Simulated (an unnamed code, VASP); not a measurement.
HfSi2B2: VASP beside the unnamed code

File INCAR:

```
PREC     = Accurate       # precision mode
ENCUT    = 520            # plane-wave cutoff, eV
EDIFF    = 1E-7           # SCF threshold, eV
ISMEAR   = 0              # smearing method
SIGMA    = 0.1            # smearing width, eV
LREAL    = False          # projectors in reciprocal space
LASPH    = True           # aspherical terms in the spheres
NELM     = 100            # most SCF steps
ALGO     = Normal         # electronic algorithm
ISIF     = 2              # what is computed and relaxed
LWAVE    = False          # write WAVECAR
LCHARG   = False          # write CHGCAR
GGA      = PE             # functional
NBANDS   = 35             # bands
```

File KPOINTS:

```
Automatic mesh
0
Gamma
  6 4 2
```

POSCAR

```
HfSi2B2
1.0
    3.3638288924      0.0000000000      0.0000000000
   -1.2910670120      4.4775800655      0.0000000000
   -1.1358961653     -1.1755404094      8.2716296792
Hf Si B
2 4 4
Direct
    0.5482697108      0.6671240128      0.7341580816
    0.4517302892      0.3328759872      0.2658419184
    0.5293240906      0.8059504423      0.0865434806
    0.8116026463      0.2383476809      0.5696522372
    0.4706759094      0.1940495577      0.9134565194
    0.1883973537      0.7616523191      0.4303477628
    0.0719533496      0.4693958973      0.9076930535
    0.7496773247      0.9471957285      0.3460925661
    0.9280466504      0.5306041027      0.0923069465
    0.2503226753      0.0528042715      0.6539074339
```

Input for the unnamed code:

```yaml
crystal:
  lattice:
    - [3.3638288924, 0.0, 0.0]
    - [-1.291067012, 4.4775800655, 0.0]
    - [-1.1358961653, -1.1755404094, 8.2716296792]
  atoms:
    - { symbol: Hf, position: [0.5482697108, 0.6671240128, 0.7341580816] }
    - { symbol: Hf, position: [0.4517302892, 0.3328759872, 0.2658419184] }
    - { symbol: Si, position: [0.5293240906, 0.8059504423, 0.0865434806] }
    - { symbol: Si, position: [0.8116026463, 0.2383476809, 0.5696522372] }
    - { symbol: Si, position: [0.4706759094, 0.1940495577, 0.9134565194] }
    - { symbol: Si, position: [0.1883973537, 0.7616523191, 0.4303477628] }
    - { symbol: B, position: [0.0719533496, 0.4693958973, 0.9076930535] }
    - { symbol: B, position: [0.7496773247, 0.9471957285, 0.3460925661] }
    - { symbol: B, position: [0.9280466504, 0.5306041027, 0.0923069465] }
    - { symbol: B, position: [0.2503226753, 0.0528042715, 0.6539074339] }
basis:
  ecutwfc: 420
kpoints:
  mp_grid: { grid: [6, 4, 2] }
hamiltonian:
  xc: pbe
scf:
  occupations: { method: gaussian, width: 0.1 }
  lower_state_search: "off"
output:
  forces: true
  stress: true
  eigenvalues: true
```

Change from the starting cell: the structure that the rattled cell fell into.

Alike in both runs: task single point; functional PBE; k mesh 6 × 4 × 2; occupations gaussian, width 0.1 eV; no spin polarisation.

```csv
,VASP,unnamed code
version,VASP 6.6.1,unnamed code
potentials or method,"VASP PAW PBE potentials, release 64 (Hf_pv, Si, B)","scalar-relativistic, plane waves, PAW"
plane-wave cutoff (eV),520,420
valence electrons in the cell,48,80
```

The unnamed code gave:

- gap on the k mesh at the Fermi level (eV): none
- pressure (GPa): 1.2
- traceless stress, the component that is largest in VASP (GPa): -1.28
- rms of the force components (eV/Å): 0.191

Task: Estimate VASP's values.

Result: gap on the k mesh at the Fermi level (eV): none; pressure (GPa): 1.0; traceless stress, the component that is largest in VASP (GPa): -1.32; rms of the force components (eV/Å): 0.191.

Atom by atom the forces differ by 0.006 eV/Å (rms over components). A gap of «none» marks a metal or a gap that the smearing closes. The functional is the same, so the differences come from potentials, cutoffs and numerics. VASP's potentials hold 48 valence electrons a cell and the unnamed code's 80, so a difference there can come from the potentials and not from the codes.

The k mesh is coarse, so the values compare programs but aren't converged. Neither program's run includes spin-orbit coupling.

Run times:

- unnamed code: 7 s of wall time on 1 thread of an Intel Xeon Platinum 8488C (Sapphire Rapids), started by `dft run input.yaml --threads 1 --pin off --max-ram 2560MiB --backend cpu --events-out ev --progress --plain --runs-dir out`.

Each time is that of a single run on a shared host, so it is rough. A run may also have computed things that aren't shown. The unnamed code was a development build. These times show the scale of the cost.
